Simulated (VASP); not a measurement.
# BaTiO3 (Cm) in VASP: further runs

The runs below take BaTiO3 through single point, with PBE.

Program: VASP 6.6.1. These are calculated values, not measurements. Logs are shortened: lines on timing, memory, paths and dates and some standing lists are left out, and cuts for length are marked.

## (1) The cell of the first run

Symmetry: Cm, No. 8, monoclinic system. Conventional cell: a = 5.757 Å, b = 5.984 Å, c = 4.060 Å, α = 90.00°, β = 90.43°, γ = 90.00°. Within 3.7 Å of Ba (site symmetry m) lie 12 O at 2.78 to 3.01 Å and 8 Ti at 3.43 to 3.65 Å. Within 2.5 Å of Ti (site symmetry m) lie 6 O at 1.87 to 2.25 Å. Within 2.5 Å of O (site symmetry m) lie 2 Ti at 1.87 to 2.21 Å. O (site symmetry 1) has 2 Ti at 1.92 to 2.25 Å within 2.5 Å.

## (2) Single point, PBE (strain +0.0450 x Voigt [1, 0, 0, 0, 0, 0])

INCAR

```
  PREC = Accurate
  ENCUT = 1340
  EDIFF = 1E-6
  ISMEAR = 0
  SIGMA = 0.05
  LREAL = False
  LASPH = True
  NELM = 120
  ALGO = Normal
  ISIF = 2
  LWAVE = False
  LCHARG = False
  GGA = PE
  NBANDS = 28
  GGA_COMPAT = False
```

KPOINTS

```
Automatic mesh
0
Gamma
  6 6 6
```

POSCAR

```
BaTiO3
1.0
    2.9919088721      1.6529946342      2.3563003940
   -2.9919088721      1.6529946342      2.3563003940
    0.0000000000     -3.3059892684      2.3563003940
Ba Ti O
1 1 3
Direct
    0.0049545205      0.0049545205      0.0049545205
    0.5191875227      0.5191875227      0.5191875227
    0.4883938465      0.4883938465      0.9777702638
    0.4883938465      0.9777702638      0.4883938465
    0.9777702638      0.4883938465      0.4883938465
```

Potentials or basis: VASP PAW PBE potentials, release 64 (Ba_sv, Ti_sv, O_h).

Command:

```
cat potpaw_PBE.64/Ba_sv/POTCAR potpaw_PBE.64/Ti_sv/POTCAR potpaw_PBE.64/O_h/POTCAR > POTCAR
mpirun -np 1 vasp_std > vasp.out
```

OUTCAR:

```text
PREC = Accurate
   ENCUT = 1340
   EDIFF = 1E-6
   ISMEAR = 0
   LREAL = False
   LASPH = True
   NELM = 120
   ISIF = 2
   GGA = PE

 ion  position               nearest neighbor table
   1  0.005  0.005  0.005-   3 2.78   4 2.82   5 2.82   5 2.90   4 2.90   4 2.90   5 2.90   3 2.98
                             3 3.00   3 3.00   4 3.01   5 3.01   2 3.43   2 3.48   2 3.54   2 3.58
   2  0.519  0.519  0.519-   3 1.87   4 1.92   5 1.92   3 2.21   1 3.43   1 3.48   1 3.54   1 3.58
                             1 3.58   1 3.64   1 3.65   1 3.65
   3  0.488  0.488  0.978-   2 1.87   2 2.21   1 2.78   1 2.98   1 3.00   1 3.00
   4  0.488  0.978  0.488-   2 1.92   1 2.82   1 2.90   1 2.90   1 3.01
   5  0.978  0.488  0.488-   2 1.92   1 2.82   1 2.90   1 2.90   1 3.01

  LATTYP: Found a base centered monoclinic cell.
 ALAT       =     5.7565763462
 B/A-ratio  =     1.0394750950
 C/A-ratio  =     0.7052400250
 COS(beta)  =    -0.0074769073

  Lattice vectors:

 A1 = (  -2.9919088721,  -1.6529946342,  -2.3563003940)
 A2 = (   2.9919088721,  -1.6529946342,  -2.3563003940)
 A3 = (   0.0000000000,  -3.3059892684,   2.3563003940)

Analysis of symmetry for initial positions (statically):
=====================================================================
 Subroutine PRICEL returns:
 Original cell was already a primitive cell.

 Routine SETGRP: Setting up the symmetry group for a
 base centered monoclinic supercell.

 Subroutine GETGRP returns: Found  2 space group operations
 (whereof  2 operations were pure point group operations)
 out of a pool of  4 trial point group operations.

The static configuration has the point symmetry C_1h.

Analysis of symmetry for dynamics (positions and initial velocities):
=====================================================================
 Subroutine PRICEL returns:
 Original cell was already a primitive cell.

 Routine SETGRP: Setting up the symmetry group for a
 base centered monoclinic supercell.

 Subroutine GETGRP returns: Found  2 space group operations
 (whereof  2 operations were pure point group operations)
 out of a pool of  4 trial point group operations.

The dynamic configuration has the point symmetry C_1h.

 Subroutine INISYM returns: Found  2 space group operations
 (whereof  2 operations are pure point group operations),
 and found     1 'primitive' translations

----------------------------------------------------------------------------------------

                                     Primitive cell

  volume of cell :      69.9200

  direct lattice vectors                    reciprocal lattice vectors
     2.991908872  1.652994634  2.356300394     0.167117389  0.100827107  0.141464702
    -2.991908872  1.652994634  2.356300394    -0.167117389  0.100827107  0.141464702
     0.000000000 -3.305989268  2.356300394     0.000000000 -0.201654214  0.141464702

  length of vectors
     4.151633595  4.151633595  4.059768046     0.241053084  0.241053084  0.246326377

  position of ions in fractional coordinates (direct lattice)
     0.004954521  0.004954521  0.004954521
     0.519187523  0.519187523  0.519187523
     0.488393847  0.488393847  0.977770264
     0.488393847  0.977770264  0.488393847
     0.977770264  0.488393847  0.488393847

  ion indices of the primitive-cell ions
   primitive index   ion index
                 1           1
                 2           2
                 3           3
                 4           4
                 5           5

----------------------------------------------------------------------------------------

 KPOINTS: Automatic mesh

Automatic generation of k-mesh.
 Grid dimensions read from file:
 generate k-points for:    6    6    6

 Generating k-lattice:

  Cartesian coordinates                     Fractional coordinates (reciprocal lattice)
     0.027852898  0.016804518  0.023577450     0.166666667  0.000000000  0.000000000
    -0.027852898  0.016804518  0.023577450     0.000000000  0.166666667  0.000000000
     0.000000000 -0.033609036  0.023577450     0.000000000  0.000000000  0.166666667

  Length of vectors
     0.040175514  0.040175514  0.041054396

  Shift w.r.t. Gamma in fractional coordinates (k-lattice)
     0.000000000  0.000000000  0.000000000

 Subroutine IBZKPT returns following result:
 ===========================================

 Found     68 irreducible k-points:

 Following reciprocal coordinates:
            Coordinates               Weight
  0.000000  0.000000  0.000000      1.000000
  0.166667  0.000000  0.000000      4.000000
  0.333333  0.000000  0.000000      4.000000
  0.500000 -0.000000  0.000000      2.000000
  0.166667  0.166667  0.000000      2.000000
  0.333333  0.166667  0.000000      4.000000
[... 16 lines left out ...]
 -0.333333  0.166667  0.166667      4.000000
 -0.166667  0.166667  0.166667      4.000000
 [... further k-points ...]
   k-points           NKPTS =     68   k-points in BZ     NKDIM =     68   number of bands    NBANDS=     28
   number of dos      NEDOS =    301   number of ions     NIONS =      5
   total plane-waves  NPLWV = 120000
   dimension x,y,z NGX =    50 NGY =   50 NGZ =   48
   dimension x,y,z NGXF=   100 NGYF=  100 NGZF=   96
   ions per type =               1   1   3
   NGX,Y,Z   is equivalent  to a cutoff of  20.02, 20.02, 19.66 a.u.
   NGXF,Y,Z  is equivalent  to a cutoff of  40.04, 40.04, 39.31 a.u.
 SYSTEM =  unknown system
   PREC   = accura    normal or accurate (medium, high low for compatibility)
   ISTART =      0    job   : 0-new  1-cont  2-samecut
   ICHARG =      2    charge: 1-file 2-atom 10-const
   ISPIN  =      1    spin polarized calculation?
   LNONCOLLINEAR =      F non collinear calculations
   LSORBIT =      F    spin-orbit coupling
   LASPH  =      T    aspherical Exc in radial PAW
   ENCUT  = 1340.0 eV  98.49 Ry    9.92 a.u.  12.39 12.39 12.12*2*pi/ulx,y,z
   NELM   =    120;   NELMIN=  2; NELMDL= -5     # of ELM steps
   EDIFF  = 0.1E-05   stopping-criterion for ELM
   LREAL  =      F    real-space projection
   EDIFFG = 0.1E-04   stopping-criterion for IOM
   NSW    =      0    number of steps for IOM
   IBRION =     -1    ionic relax: 0-MD 1-quasi-New 2-CG
   NFREE  =      0    steps in history (QN), initial steepest desc. (CG)
   ISIF   =      2    stress and relaxation
   ISYM   =      2    0-nonsym 1-usesym 2-fastsym
   POTIM  = 0.5000    time-step for ionic-motion
   TEBEG  =    0.0;   TEEND  =   0.0 temperature during run
   PSTRESS=    0.0 pullay stress
   NELECT =      40.0000    total number of electrons
   NUPDOWN=      -1.0000    fix difference up-down
   EMIN   =  10.00;   EMAX   =-10.00  energy-range for DOS
   EFERMI =   0.00;   METHOD = LEGACY
   ISMEAR =     0;   SIGMA  =   0.05  broadening in eV -4-tet -1-fermi 0-gaus
   EFERMI_NEDOS =   21; number of points for ismear=-14 and -15
   IALGO  =     38    algorithm
   IMIX   =      4    mixing-type and parameters
     AMIX     =   0.40;   BMIX     =  1.00
     AMIX_MAG =   1.60;   BMIX_MAG =  1.00
  volume/ion in A,a.u.               =      13.98        94.37
  Fermi-wavevector in a.u.,A,eV,Ry     =   1.359025  2.568186 25.129283  1.846950
  Thomas-Fermi vector in A             =   2.485809
   LORBIT       =      0    0 simple, 1 ext, 2 COOP (PROOUT), +10 PAW based schemes
   GGA     = PE    functional components
   LHFCALC =     F    Hartree Fock is set to
   AEXX    =    0.0000 exact exchange contribution
   IVDW    =     0    specifies the selected vdW correction
   LEPSILON=     F    determine dielectric tensor
   LRPA    =     F    only Hartree local field effects (RPA)
 non-spin polarized calculation
 Gauss-broadening in eV      SIGMA  =   0.05
  energy-cutoff  :     1340.00
  volume of cell :       69.92
 maximum number of plane-waves:      7810
 NGX is ok and might be reduce to    50

 number of electron      40.0000000 magnetization

 Free energy of the ion-electron system (eV)
  ---------------------------------------------------
  ext. energy  EPLUGINS =         0.00000000
  ---------------------------------------------------
  free energy    TOTEN  =       -39.99664499 eV

  energy without entropy =      -39.99664499  energy(sigma->0) =      -39.99664499

 E-fermi :   3.7721     XC(G=0): -10.7845

 val. band max:        3.4844114835   @ k =   0.5000   0.5000   0.5000
 cond. band min:       5.8338915781   @ k =   0.0000   0.0000   0.0000
 fundamental gap:      2.3494800946
 Fermi energy:         3.7721497902

 k-point     1 :       0.0000    0.0000    0.0000
  band No.  band energies     occupation
      1     -53.0481      2.00000
      2     -29.2956      2.00000
      3     -29.2845      2.00000
      4     -29.2436      2.00000
      5     -21.5763      2.00000
      6     -13.1795      2.00000
[... 20 lines left out ...]
     27       8.5651      0.00000
     28       9.9223      0.00000

 k-point     2 :       0.1667    0.0000    0.0000
  band No.  band energies     occupation
      1     -53.0480      2.00000
      2     -29.2982      2.00000
      3     -29.2855      2.00000
      4     -29.2471      2.00000
      5     -21.5590      2.00000
      6     -13.1925      2.00000
[... 20 lines left out ...]
     27       9.0022      0.00000
     28      10.5275      0.00000

 k-point     3 :       0.3333    0.0000    0.0000
  band No.  band energies     occupation
      1     -53.0477      2.00000
      2     -29.3064      2.00000
      3     -29.2864      2.00000
      4     -29.2523      2.00000
      5     -21.5241      2.00000
      6     -13.2597      2.00000
[... 20 lines left out ...]
     27       9.9763      0.00000
     28      11.4617      0.00000

 k-point     4 :       0.5000   -0.0000    0.0000
  band No.  band energies     occupation
      1     -53.0476      2.00000
      2     -29.3117      2.00000
      3     -29.2866      2.00000
      4     -29.2541      2.00000
      5     -21.5064      2.00000
      6     -13.3076      2.00000
[... 578 lines left out ...]
     27      11.0618      0.00000
     28      11.8503      0.00000

 k-point    23 :      -0.3333    0.1667    0.1667
  band No.  band energies     occupation
      1     -53.0474      2.00000
      2     -29.3087      2.00000
      3     -29.2953      2.00000
      4     -29.2574      2.00000
      5     -21.4963      2.00000
      6     -13.0863      2.00000
[... 20 lines left out ...]
     27      10.5473      0.00000
     28      11.4997      0.00000

 k-point    24 :      -0.1667    0.1667    0.1667
  band No.  band energies     occupation
      1     -53.0477      2.00000
      2     -29.3035      2.00000
      3     -29.2927      2.00000
      4     -29.2511      2.00000
      5     -21.5262      2.00000
      6     -13.1023      2.00000
[... 20 lines left out ...]
     27       9.6930      0.00000
     28      10.9708      0.00000

 [... further k-points ...]
[... 5 lines left out ...]
  --------------------------------------------------------------------------------------
  -------------------------------------------------------------------------------------
  Total       -4.6843924     -1.0902880     -0.7887146      0.0000000      0.2323867      0.0000000
  in kB     -107.3401347    -24.9833165    -18.0729366      0.0000000      5.3250064      0.0000000
  external PRESSURE =     -50.1321293 kB  Pullay stress =       0.0000000 kB

 VOLUME and BASIS-vectors are now :
 -----------------------------------------------------------------------------
  energy-cutoff  :     1340.00
  volume of cell :       69.92
      direct lattice vectors                 reciprocal lattice vectors
     2.991908872  1.652994634  2.356300394     0.167117389  0.100827107  0.141464702
    -2.991908872  1.652994634  2.356300394    -0.167117389  0.100827107  0.141464702
     0.000000000 -3.305989268  2.356300394     0.000000000 -0.201654214  0.141464702

 POSITION                                       TOTAL-FORCE (eV/Angst)
 -----------------------------------------------------------------------------------
      0.00000      0.00000      0.03502         0.000000     -0.001282     -0.009221
      0.00000      0.00000      3.67009         0.000000      0.191103      0.374655
      0.00000     -1.61787      4.60553         0.000000      0.134158     -0.037439
     -1.46417      0.80894      4.60553         0.429607     -0.161990     -0.163997
      1.46417      0.80894      4.60553        -0.429607     -0.161990     -0.163997
 -----------------------------------------------------------------------------------
    total drift:                               -0.000000      0.001065      0.000350

  FREE ENERGIE OF THE ION-ELECTRON SYSTEM (eV)
  ---------------------------------------------------
  free  energy   TOTEN  =       -39.9966449873 eV

  energy  without entropy=      -39.9966449873  energy(sigma->0) =      -39.99664499
```

Run time: 8.1 min. Hardware: 1 thread of Intel Xeon Platinum 8488C (Sapphire Rapids), shared host; peak memory 0.73 GiB.

Results:

- Free energy: -39.9966 eV
- Pressure: -5.0 GPa
- Largest force: 0.488 eV/Å
- Band gap on the k mesh: 2.35 eV (least direct gap 2.89 eV)

Forces in eV/Å, atoms in the order of the input:
```
Ba   0.000 -0.001 -0.009
Ti   0.000  0.191  0.375
O    0.000  0.134 -0.037
O    0.430 -0.162 -0.164
O   -0.430 -0.162 -0.164
```

Caveat: the cell differs from its parent crystal (strain +0.0450 x Voigt [1, 0, 0, 0, 0, 0]); the stress differs along the axes, from -11 to -2 GPa; spin-orbit coupling is left out, which moves the levels of the heavy elements. A k mesh can miss the band edges.

## (3) Single point, PBE (strain -0.0300 x Voigt [1, 0, 0, 0, 0, 0])

INCAR

```
SYSTEM = BaTiO3
PREC = Accurate
ENCUT = 1340
EDIFF = 1E-6
ISMEAR = 0
SIGMA = 0.05
LREAL = .False.
LASPH = .True.
NELM = 120
ALGO = Normal
ISIF = 2
LWAVE = .False.
LCHARG = .False.
GGA = PE
NBANDS = 28
GGA_COMPAT = .False.
```

KPOINTS

```
regular mesh
0
Gamma
  6 6 6
  0 0 0
```

POSCAR: that of step 2 with these lines changed.

```diff
@@ -2,4 +2,4 @@
 1.0
-    2.9919088721      1.6529946342      2.3563003940
-   -2.9919088721      1.6529946342      2.3563003940
+    2.7771785703      1.6529946342      2.3563003940
+   -2.7771785703      1.6529946342      2.3563003940
     0.0000000000     -3.3059892684      2.3563003940
```

Potentials or basis: VASP PAW PBE potentials, release 64 (Ba_sv, Ti_sv, O_h).

Command:

```
cat potpaw_PBE.64/Ba_sv/POTCAR potpaw_PBE.64/Ti_sv/POTCAR potpaw_PBE.64/O_h/POTCAR > POTCAR
mpirun -np 1 vasp_std > vasp.out
```

OUTCAR:

```text
SYSTEM = BaTiO3
   PREC = Accurate
   ENCUT = 1340
   EDIFF = 1E-6
   ISMEAR = 0
   LREAL = .False.
   LASPH = .True.
   NELM = 120
   ISIF = 2
   GGA = PE

 ion  position               nearest neighbor table
   1  0.005  0.005  0.005-   4 2.76   5 2.76   3 2.78   3 2.78   3 2.78   4 2.84   5 2.84   5 2.85
                             4 2.85   5 2.96   4 2.96   3 2.98   2 3.41   2 3.41   2 3.43   2 3.48
   2  0.519  0.519  0.519-   4 1.84   5 1.84   3 1.87   4 2.18   5 2.18   3 2.21   1 3.41   1 3.41
                             1 3.43   1 3.48   1 3.48   1 3.48   1 3.54   1 3.64
[... 954 lines left out ...]
  -------------------------------------------------------------------------------------
  Total        4.7183378      1.8819810      1.6976422      0.0000000     -0.0768916      0.0000000
  in kB      116.4776106     46.4588727     41.9082572      0.0000000     -1.8981576      0.0000000
  external PRESSURE =      68.2815802 kB  Pullay stress =       0.0000000 kB

 VOLUME and BASIS-vectors are now :
 -----------------------------------------------------------------------------
  energy-cutoff  :     1340.00
  volume of cell :       64.90
      direct lattice vectors                 reciprocal lattice vectors
     2.777178570  1.652994634  2.356300394     0.180038837  0.100827107  0.141464702
    -2.777178570  1.652994634  2.356300394    -0.180038837  0.100827107  0.141464702
     0.000000000 -3.305989268  2.356300394     0.000000000 -0.201654214  0.141464702

 POSITION                                       TOTAL-FORCE (eV/Angst)
 -----------------------------------------------------------------------------------
      0.00000      0.00000      0.03502         0.000000     -0.003539     -0.068509
      0.00000      0.00000      3.67009         0.000000     -0.187176     -0.397965
      0.00000     -1.61787      4.60553         0.000000     -0.117371      0.075468
     -1.35909      0.80894      4.60553        -0.364771      0.154043      0.195503
      1.35909      0.80894      4.60553         0.364771      0.154043      0.195503
 -----------------------------------------------------------------------------------
    total drift:                               -0.000000      0.000712     -0.000292

  FREE ENERGIE OF THE ION-ELECTRON SYSTEM (eV)
  ---------------------------------------------------
  free  energy   TOTEN  =       -40.0029554076 eV

  energy  without entropy=      -40.0029554076  energy(sigma->0) =      -40.00295541
```

It took 8 min on 1 thread of Intel Xeon Platinum 8259CL at 2.50GHz (Skylake/Cascade Lake), shared host; peak memory 0.68 GiB.

What came out:

```
Free energy            : -40.0030 eV
Pressure               : 6.8 GPa
Largest force          : 0.442 eV/Å
Band gap on the k mesh : 2.62 eV (least direct gap 3.06 eV)
```

Forces in eV/Å, atoms in the order of the input:
```
Ba   0.000 -0.004 -0.069
Ti   0.000 -0.187 -0.398
O    0.000 -0.117  0.075
O   -0.365  0.154  0.196
O    0.365  0.154  0.196
```

Levels at points of the mesh, in eV from the valence-band top:
| k point | band 18 | band 19 | band 20 | band 21 | band 22 | band 23 |
| --- | --- | --- | --- | --- | --- | --- |
| (0.00, 0.00, 0.00) | -0.75 | -0.56 | -0.44 | 2.62 | 2.70 | 2.90 |
| (0.50, 0.00, 0.00) | -1.57 | -1.06 | -0.90 | 2.84 | 3.92 | 4.09 |
| (0.50, 0.50, 0.00) | -0.88 | -0.69 | -0.07 | 4.00 | 4.04 | 4.36 |
| (0.00, 0.00, 0.50) | -1.54 | -1.16 | -0.76 | 2.85 | 3.84 | 3.95 |
| (0.50, 0.00, 0.50) | -0.95 | -0.88 | -0.12 | 3.93 | 4.04 | 4.27 |
| (0.50, 0.50, 0.50) | -0.06 | -0.03 | 0.00 | 4.37 | 4.53 | 4.62 |

Caveat: the cell differs from its parent crystal (strain -0.0300 x Voigt [1, 0, 0, 0, 0, 0]); the stress differs along the axes, from 4 to 12 GPa; spin-orbit coupling is left out, which moves the levels of the heavy elements. A k mesh can miss the band edges.
